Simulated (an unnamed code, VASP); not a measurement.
# One calculation of InSb, two programs

INCAR

```
SYSTEM = InSb
PREC = Accurate
ENCUT = 500
EDIFF = 1E-6
ISMEAR = -1
SIGMA = 0.02
LREAL = .False.
LASPH = .True.
NELM = 120
ALGO = Normal
ISIF = 2
LWAVE = .False.
LCHARG = .False.
GGA = PS
NBANDS = 16
GGA_COMPAT = .False.
```

Contents of KPOINTS:

```
regular mesh
0
Gamma
  4 4 4
  0 0 0
```

File POSCAR:

```
InSb
1.0
    0.0000000000      3.2795130034      3.2795130034
    3.2795130034      0.0000000000      3.2795130034
    3.2795130034      3.2795130034      0.0000000000
In Sb
1 1
Direct
    0.0000000000      0.0000000000      0.0000000000
    0.2500000000      0.2500000000      0.2500000000
```

Input for the unnamed code:

```yaml
crystal:
  lattice:
    - [0.0, 3.2795130034, 3.2795130034]
    - [3.2795130034, 0.0, 3.2795130034]
    - [3.2795130034, 3.2795130034, 0.0]
  atoms:
    - { symbol: In, position: [0.0, 0.0, 0.0] }
    - { symbol: Sb, position: [0.25, 0.25, 0.25] }
kpoints:
  mp_grid: { grid: [4, 4, 4] }
hamiltonian:
  xc: pbesol
scf:
  occupations: { method: fermi_dirac, width: 0.02 }
  n_extra_bands: 4
  mixing: { ndim: 2 }
  max_iter: 57
output:
  forces: true
  stress: true
  eigenvalues: true
```

Alike in both runs: task single point; functional PBEsol; k mesh 4 × 4 × 4; occupations fermi-dirac, width 0.02 eV; no spin polarisation.

|  | VASP | unnamed code |
| --- | --- | --- |
| version | VASP 6.6.1 | unnamed code |
| potentials or method | VASP PAW PBE potentials, release 64 (In_d, Sb) | plane waves |
| plane-wave cutoff (eV) | 500 | 420 |
| valence electrons in the cell | 18 | 28 |

|  | VASP | unnamed code | unnamed code less VASP |
| --- | --- | --- | --- |
| pressure (GPa) | -0.3 | -0.3 | -0.02 |

VASP's potentials were made for PBE, not for PBEsol. VASP's potentials hold 18 valence electrons a cell and the unnamed code's 28, so a difference there can come from the potentials and not from the codes.

The k mesh is coarse, so the values compare programs but aren't converged. Spin-orbit coupling is off throughout.

Run times:

- unnamed code: 0.38 s of wall time on 4 threads of an AMD EPYC 9R45 (Zen 5), started by `dft run input.yaml --threads 4 --pin off --max-ram 3686MiB --backend cpu --events-out ev --progress --plain --runs-dir out`.

Each time is that of a single run on a shared host, so it is rough. A run may also have computed things that aren't shown. The unnamed code was a development build. These times show the scale of the cost.
